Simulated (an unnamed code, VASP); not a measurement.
**MoS2 in VASP and in the unnamed code**

INCAR

```
SYSTEM = MoS2
PREC = Accurate
ENCUT = 520
EDIFF = 1E-6
ISMEAR = 1
SIGMA = 0.15
LREAL = .False.
LASPH = .True.
NELM = 100
ALGO = Normal
ISIF = 2
LWAVE = .False.
LCHARG = .True.
GGA = PS
LELF = .True.
LVHAR = .True.
NBANDS = 35
```

File KPOINTS:

```
regular mesh
0
Gamma
  12 12 2
  0 0 0
```

Contents of POSCAR:

```
MoS2
1.0
    3.0474000000      0.0000000000      0.0000000000
   -1.5237000000      2.6391258155      0.0000000000
    0.0000000000      0.0000000000     12.4446000000
Mo S
2 4
Direct
    0.3333333333      0.6666666667      0.2500000000
    0.6666666667      0.3333333333      0.7500000000
    0.3333333333      0.6666666667      0.6259932117
    0.6666666667      0.3333333333      0.1259932117
    0.3333333333      0.6666666667      0.8740067883
    0.6666666667      0.3333333333      0.3740067883
```

Input for the unnamed code:

```yaml
crystal:
  lattice:
    - [3.0474, 0.0, 0.0]
    - [-1.5237, 2.6391258155, 0.0]
    - [0.0, 0.0, 12.4446]
  atoms:
    - { symbol: Mo, position: [0.3333333333, 0.6666666667, 0.25] }
    - { symbol: Mo, position: [0.6666666667, 0.3333333333, 0.75] }
    - { symbol: S, position: [0.3333333333, 0.6666666667, 0.6259932117] }
    - { symbol: S, position: [0.6666666667, 0.3333333333, 0.1259932117] }
    - { symbol: S, position: [0.3333333333, 0.6666666667, 0.8740067883] }
    - { symbol: S, position: [0.6666666667, 0.3333333333, 0.3740067883] }
basis:
  ecutwfc: 420
kpoints:
  mp_grid: { grid: [12, 12, 2] }
hamiltonian:
  xc: pbesol
scf:
  occupations: { method: cold, width: 0.2 }
output:
  forces: true
  stress: true
  eigenvalues: true
```

Alike in both runs: task single point; functional PBEsol; k mesh 12 × 12 × 2; no spin polarisation.

|  | VASP | unnamed code |
| --- | --- | --- |
| version | VASP 6.6.1 | unnamed code |
| potentials or method | VASP PAW PBE potentials, release 64 (Mo_sv, S) | scalar-relativistic, plane waves, PAW |
| plane-wave cutoff (eV) | 520 | 420 |
| occupations | methfessel-paxton of order 1, width 0.15 eV | cold, width 0.2 eV |
| valence electrons in the cell | 52 | 52 |

```csv
,VASP,unnamed code,unnamed code less VASP
gap on the k mesh at the Fermi level (eV),1.04,1.02,-0.016
least direct gap on the mesh (eV),2.04,2.03,-0.006
pressure (GPa),12.5,12.5,+0.05
"traceless stress, the component that is largest in VASP (GPa)",-1.87,-1.81,+0.057
rms of the force components (eV/Å),0.491,0.493,+0.0015
```

VASP's potentials were made for PBE, not for PBEsol. Atom by atom the forces differ by 0.001 eV/Å (rms over components).

Time and hardware:

|  | VASP | unnamed code |
| --- | --- | --- |
| wall time | not given | 2.8 s |
| run on | 1 core | 2 threads |
| processor | AMD EPYC 9R14 (Zen 4) | AMD EPYC 7R43 (Zen 3) |
| launch command | `mpirun -np 1 vasp_std > vasp.out` | `dft run input.yaml --threads 2 --pin off --max-ram 4096MiB --backend cpu --events-out ev --progress --plain --runs-dir out` |

Each run was timed once on a shared host, so it is rough. A time includes anything else that the run computed. The unnamed code was a development build. These times show the scale of the cost.
